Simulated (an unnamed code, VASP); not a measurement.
**Two plane-wave programs on Sb**

POSCAR

```
Sb
1.0
   -1.5765401831      1.5765401831      2.7119384313
    1.5765401831     -1.5765401831      2.7119384313
    1.5765401831      1.5765401831     -2.7119384313
Sb
1
Direct
    0.0000000000      0.0000000000      0.0000000000
```

The input INCAR.step1:

```
ALGO = Normal
EDIFF = 1E-5
ENCUT = 520
GGA = PE
GGA_COMPAT = F
ISIF = 2
ISMEAR = -1
LASPH = T
LCHARG = F
LNONCOLLINEAR = T
LORBIT = 11
LORBMOM = T
LREAL = F
LSORBIT = T
LWAVE = T
MAGMOM = 0 0 0
NBANDS = 16
NELM = 150
PREC = Accurate
SIGMA = 0.05
```

The input INCAR.step2:

```
ALGO = Normal
EDIFF = 1E-7
ENCUT = 520
GGA = PE
GGA_COMPAT = F
HFSCREEN = 0.2079
ISIF = 2
ISMEAR = -1
ISTART = 1
LASPH = T
LCHARG = F
LHFCALC = T
LNONCOLLINEAR = T
LORBIT = 11
LORBMOM = T
LREAL = F
LSORBIT = T
LWAVE = F
MAGMOM = 0 0 0
NBANDS = 16
NELM = 150
PREC = Accurate
PRECFOCK = Normal
SIGMA = 0.05
```

File KPOINTS:

```
k-points
0
Gamma
  5 5 5
```

File input:

```
crystal:
  lattice:
    - [-1.5765401831, 1.5765401831, 2.7119384313]
    - [1.5765401831, -1.5765401831, 2.7119384313]
    - [1.5765401831, 1.5765401831, -2.7119384313]
  atoms:
    - { symbol: Sb, position: [0.0, 0.0, 0.0] }
hamiltonian:
  xc: hse06
  pseudopotentials: { kind: paw_fr }
magnetization:
  noncollinear: true
  spin_orbit: true
kpoints:
  mp_grid: { grid: [5, 5, 5] }
scf:
  occupations: { method: fermi_dirac, width: 0.05 }
output:
  forces: true
  stress: true
  eigenvalues: true
```

Alike in both runs: task single point; functional HSE06; k mesh 5 × 5 × 5; occupations fermi-dirac, width 0.05 eV; non-collinear spin, spin-orbit coupling.

|  | VASP | unnamed code |
| --- | --- | --- |
| version | VASP 6.6.1 | unnamed code |
| potentials or method | VASP PAW PBE potentials, release 64 (Sb) | unnamed-code PAW |
| plane-wave cutoff (eV) | 520 | 420 |
| valence electrons in the cell | 5 | 15 |

The unnamed code gave:

| Item | Value |
| --- | --- |
| pressure (GPa) | -0.2 |
| traceless stress, the component that is largest in VASP (GPa) | -0.01 |

Task: Which values does VASP return?

Result: Pressure (GPa): -1.3; traceless stress, the component that is largest in VASP (GPa): 0.25.

VASP's potentials hold 5 valence electrons a cell and the unnamed code's 15, so a difference there can come from the potentials and not from the codes.

The k mesh is coarse, so the values compare programs but aren't converged.

How long it took:

|  | VASP | unnamed code |
| --- | --- | --- |
| wall time | not given | 43 s |
| run on | 1 core | 2 threads |
| processor | Intel Xeon 8259CL | AMD EPYC 7R13 (Zen 3) |
| GPUs | none | 1 NVIDIA H100 GPU |
| launch command | `mpirun -np 1 vasp_ncl > vasp.out` | not recorded |

Each run was timed once on a host shared with other jobs, which can slow it. A run may also have computed things that aren't shown. The unnamed code was a development build. These times show the scale of the cost.
